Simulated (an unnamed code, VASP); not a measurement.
**One calculation of WS2, two programs**

```
S W
1.0
     3.16000    0.00000    0.00000
    -1.58000    2.73664    0.00000
     0.00000    0.00000   32.29109
S W
2 1
Direct
  0.33333 0.66667 0.45120
  0.33333 0.66667 0.54881
  0.66667 0.33333 0.50001
```

Alike in both runs: task single point; functional PBE; dispersion D3(BJ); k mesh 12 × 12 × 1; occupations gaussian, width 0.02 eV; no spin polarisation.

|  | VASP | unnamed code |
| --- | --- | --- |
| version | VASP 6.6.1 | unnamed code |
| potentials or method | VASP PAW PBE potentials, release 64 (S, W_sv) | scalar-relativistic, plane waves, PAW |
| plane-wave cutoff (eV) | 520 | 420 |
| valence electrons in the cell | 26 | 26 |

```tsv
	VASP	unnamed code	unnamed code less VASP
gap on the k mesh at the Fermi level (eV)	1.92	1.92	-0.003
least direct gap on the mesh (eV)	1.92	1.92	-0.003
```

Neither program's run includes spin-orbit coupling.

Time and hardware:

- unnamed code: 11 s of wall time on 1 thread of an Arm Neoverse V2, started by `dft run input.yaml --threads 1 --pin off --max-ram 3072MiB --backend cpu --events-out ev --progress --plain --runs-dir out`.

Each run was timed once on a shared host, so it is rough. A time includes anything else that the run computed. The unnamed code was a development build. These times show the scale of the cost.
